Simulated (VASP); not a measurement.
# Hf (P6_3/mmc) in VASP: relaxation of cell and atoms with PBE

Aim: the relaxation of cell and atoms of Hf with PBE.

All numbers are computed with VASP 6.6.1; they aren't measurements. Logs are shortened: lines on timing, memory, paths and dates and some standing lists are left out, and cuts for length are marked.

## Step 1: The cell of the first run

It takes space group P6_3/mmc (No. 194, hexagonal). The conventional cell has a = 3.197 Å, b = 3.197 Å, c = 5.058 Å, α = 90.00°, β = 90.00°, γ = 120.00°. Hf (site symmetry -6m2) has 12 Hf at 3.13 to 3.20 Å within 4.1 Å.

## Step 2: Relaxation of cell and atoms, PBE

INCAR

```
SYSTEM = Hf
  PREC = Accurate
  ENCUT = 500
  EDIFF = 1E-7
  ISMEAR = 0
  SIGMA = 0.02
  LREAL = .FALSE.
  LASPH = .TRUE.
  NELM = 120
  ALGO = Normal
  ISIF = 3
  LWAVE = .FALSE.
  LCHARG = .FALSE.
  GGA = PE
  IBRION = 2
  NSW = 60
  EDIFFG = -0.01
  GGA_COMPAT = .FALSE.
  NELMIN = 4
```

KPOINTS

```
regular mesh
0
G
  8 8 5
  0 0 0
```

POSCAR

```
Hf
1.0
    3.1967000000      0.0000000000      0.0000000000
   -1.5983500000      2.7684230000      0.0000000000
    0.0000000000      0.0000000000      5.0578000000
Hf
2
Direct
    0.3333333333      0.6666666667      0.2500000000
    0.6666666667      0.3333333333      0.7500000000
```

Potentials or basis: VASP PAW PBE potentials, release 64 (Hf_pv).

The run is started by

```
> cat potpaw_PBE.64/Hf_pv/POTCAR > POTCAR
> mpirun -np 1 vasp_std > vasp.out
```

OUTCAR:

```text
SYSTEM = Hf
   PREC = Accurate
   ENCUT = 500
   EDIFF = 1E-7
   ISMEAR = 0
   LREAL = .FALSE.
   LASPH = .TRUE.
   NELM = 120
   ISIF = 3
   GGA = PE
   IBRION = 2
   NSW = 60
   EDIFFG = -0.01
   NELMIN = 4

 ion  position               nearest neighbor table
   1  0.333  0.667  0.250-   2 3.13   2 3.13   2 3.13   2 3.13   2 3.13   2 3.13
   2  0.667  0.333  0.750-   1 3.13   1 3.13   1 3.13   1 3.13   1 3.13   1 3.13

  LATTYP: Found a hexagonal cell.
 ALAT       =     3.1967000000
 C/A-ratio  =     1.5821941377

  Lattice vectors:

 A1 = (   3.1967000000,   0.0000000000,   0.0000000000)
 A2 = (  -1.5983500000,   2.7684230000,   0.0000000000)
 A3 = (   0.0000000000,   0.0000000000,   5.0578000000)

Analysis of symmetry for initial positions (statically):
=====================================================================
 Subroutine PRICEL returns:
 Original cell was already a primitive cell.

 Routine SETGRP: Setting up the symmetry group for a
 hexagonal supercell.

 Subroutine GETGRP returns: Found 24 space group operations
 (whereof 12 operations were pure point group operations)
 out of a pool of 24 trial point group operations.

The static configuration has the point symmetry D_3d.
 The point group associated with its full space group is D_6h.

Analysis of symmetry for dynamics (positions and initial velocities):
=====================================================================
 Subroutine PRICEL returns:
 Original cell was already a primitive cell.

 Routine SETGRP: Setting up the symmetry group for a
 hexagonal supercell.

 Subroutine GETGRP returns: Found 24 space group operations
 (whereof 12 operations were pure point group operations)
 out of a pool of 24 trial point group operations.

The dynamic configuration has the point symmetry D_3d.
 The point group associated with its full space group is D_6h.

 Subroutine INISYM returns: Found 24 space group operations
 (whereof 12 operations are pure point group operations),
 and found     1 'primitive' translations

----------------------------------------------------------------------------------------

                                     Primitive cell

  volume of cell :      44.7606

  direct lattice vectors                    reciprocal lattice vectors
     3.196700000  0.000000000  0.000000000     0.312822598  0.180608238  0.000000000
    -1.598350000  2.768423000  0.000000000     0.000000000  0.361216476  0.000000000
     0.000000000  0.000000000  5.057800000     0.000000000  0.000000000  0.197714421

[... 106 lines left out ...]
  Thomas-Fermi vector in A             =   2.385505
   LORBIT       =      0    0 simple, 1 ext, 2 COOP (PROOUT), +10 PAW based schemes
   GGA     = PE    functional components
   LHFCALC =     F    Hartree Fock is set to
   AEXX    =    0.0000 exact exchange contribution
   IVDW    =     0    specifies the selected vdW correction
   LEPSILON=     F    determine dielectric tensor
   LRPA    =     F    only Hartree local field effects (RPA)
 conjugate gradient relaxation of ions
 non-spin polarized calculation
 Gauss-broadening in eV      SIGMA  =   0.02
  energy-cutoff  :      500.00
  volume of cell :       44.76
 maximum number of plane-waves:      1158
 NGX is ok and might be reduce to    24

--------------------------------------- Ionic step        1  -------------------------------------------

 number of electron      20.0000004 magnetization

 Free energy of the ion-electron system (eV)
  ---------------------------------------------------
  ext. energy  EPLUGINS =         0.00000000
  ---------------------------------------------------
  free energy    TOTEN  =       -19.85631708 eV

  energy without entropy =      -19.85594692  energy(sigma->0) =      -19.85613200

------------------------ aborting loop because EDIFF is reached ----------------------------------------

  FORCE on cell =-STRESS in cart. coord.  units (eV):
  Direction    XX          YY          ZZ          XY          YZ          ZX
  --------------------------------------------------------------------------------------
  -------------------------------------------------------------------------------------
  Total        0.1231775      0.1231774      0.2356659      0.0000000      0.0000000      0.0000000
  in kB        4.4090591      4.4090578      8.4355107      0.0000000      0.0000000      0.0000000
  external PRESSURE =       5.7512092 kB  Pullay stress =       0.0000000 kB
[... 131 lines left out ...]
--------------------------------------- Ionic step        5  -------------------------------------------

 number of electron      20.0000005 magnetization

 Free energy of the ion-electron system (eV)
  ---------------------------------------------------
  ext. energy  EPLUGINS =         0.00000000
  ---------------------------------------------------
  free energy    TOTEN  =       -19.85682634 eV

  energy without entropy =      -19.85655871  energy(sigma->0) =      -19.85669252

 E-fermi :   4.9562     XC(G=0): -11.2591

 val. band max:        4.9131098614   @ k =   0.1250   0.0000   0.0000
 cond. band min:       4.9698542735   @ k =   0.2500   0.2500   0.4000
 fundamental gap:      0.0567444121
 Fermi energy:         4.9562055024

 k-point     1 :       0.0000    0.0000    0.0000
  band No.  band energies     occupation
      1     -26.2076      2.00000
      2     -25.4729      2.00000
      3     -25.4729      2.00000
      4     -25.3623      2.00000
      5     -25.3492      2.00000
      6     -25.3492      2.00000
      7      -2.4823      2.00000
      8       1.1818      2.00000
      9       5.4781      0.00000
     10       6.0638      0.00000
     11       6.0638      0.00000
     12       6.3044      0.00000
     13       6.8716      0.00000
     14       6.8716      0.00000
[... 377 lines left out ...]
      1     -26.0622      2.00000
      2     -25.9992      2.00000
      3     -25.6254      2.00000
      4     -25.5542      2.00000
      5     -25.5260      2.00000
      6     -25.4933      2.00000
      7       1.1112      2.00000
      8       1.7411      2.00000
      9       3.6701      2.00000
     10       4.1606      2.00000
     11       5.5348      0.00000
     12       5.8211      0.00000
     13       6.9244      0.00000
     14       8.0918      0.00000

 [... further k-points ...]

------------------------ aborting loop because EDIFF is reached ----------------------------------------

  FORCE on cell =-STRESS in cart. coord.  units (eV):
  Direction    XX          YY          ZZ          XY          YZ          ZX
  --------------------------------------------------------------------------------------
  -------------------------------------------------------------------------------------
  Total       -0.0067915     -0.0067915     -0.0061049      0.0000000      0.0000000      0.0000000
  in kB       -0.2418417     -0.2418417     -0.2173924      0.0000000      0.0000000      0.0000000
  external PRESSURE =      -0.2336919 kB  Pullay stress =       0.0000000 kB
[... 17 lines left out ...]
  FREE ENERGIE OF THE ION-ELECTRON SYSTEM (eV)
  ---------------------------------------------------
  free  energy   TOTEN  =       -19.8568263406 eV

  energy  without entropy=      -19.8565587051  energy(sigma->0) =      -19.85669252

 reached required accuracy - stopping structural energy minimisation
```

OSZICAR:

```text
N       E                     dE             d eps       ncg     rms          rms(c)
DAV:   1     0.448477701824E+02    0.44848E+02   -0.11515E+04   840   0.131E+03
DAV:   2    -0.185166082730E+02   -0.63364E+02   -0.62396E+02  1056   0.262E+02
DAV:   3    -0.205537953899E+02   -0.20372E+01   -0.19958E+01  1146   0.303E+01
[... 38 lines left out ...]
DAV:   1    -0.198569511126E+02   -0.15473E-03   -0.79036E-03   852   0.741E-01    0.946E-02
DAV:   2    -0.198568609188E+02    0.90194E-04   -0.13304E-04  1086   0.919E-02    0.353E-02
DAV:   3    -0.198568317067E+02    0.29212E-04   -0.32918E-05  1114   0.401E-02    0.248E-02
DAV:   4    -0.198568263833E+02    0.53234E-05   -0.11259E-05  1172   0.239E-02    0.137E-02
DAV:   5    -0.198568263406E+02    0.42688E-07   -0.77471E-07  1098   0.675E-03
   5 F= -.19856826E+02 E0= -.19856693E+02  d E =-.300101E-04
```

Run time: 70 s. Hardware: 1 thread of Intel Xeon 8481C, shared host; peak memory 0.17 GiB.

What came out:

```yaml
Free_energy: -19.8568 eV
Relaxed_volume: 22.50 Å³/atom
Relaxed_cell: a = 3.199 Å, b = 3.199 Å, c = 5.075 Å, α = 90.00°, β = 90.00°, γ = 120.00°
Space_group_after_relaxing_to_0.1_Å: P6_3/mmc (No. 194)
Energy_gained_by_relaxing: 0.3 meV/atom
Ionic_steps: 5
Pressure_after_relaxing: 0.0 GPa
Band_gap_on_the_k_mesh: zero (bands 10 and 11 overlap by 1.43 eV)
```

Step by step:
```
step  energy change (eV)  largest force (eV/Å)  pressure (GPa)  volume (Å³)
   1              0.0000                0.0000            0.58        44.76
   2              0.0002                0.0000           -0.73        45.28
   3             -0.0005                0.0000           -0.03        45.00
   4             -0.0005                0.0000           -0.04        45.01
   5             -0.0005                0.0000           -0.02        44.99
```

Final structure:
```
CELL_PARAMETERS angstrom
3.19940 0.00000 0.00000
-1.59970 2.77076 0.00000
0.00000 0.00000 5.07548
ATOMIC_POSITIONS crystal
Hf 0.33333 0.66667 0.25000
Hf 0.66667 0.33333 0.75000
```

Levels at points of the mesh, in eV from the Fermi level:
```csv
k point,band 6,band 7,band 8,band 9,band 10,band 11,band 12,band 13,band 14
"(0.00, 0.00, 0.00)",-30.31,-7.44,-3.77,0.52,1.11,1.11,1.35,1.92,1.92
"(0.50, 0.00, 0.00)",-30.39,-3.42,-2.80,-2.29,-0.88,0.73,0.77,1.58,5.79
```

Caveat: spin-orbit coupling is left out, which moves the levels of the heavy elements.

The gap in the log of VASP goes by the Fermi energy; the results here count the filled bands.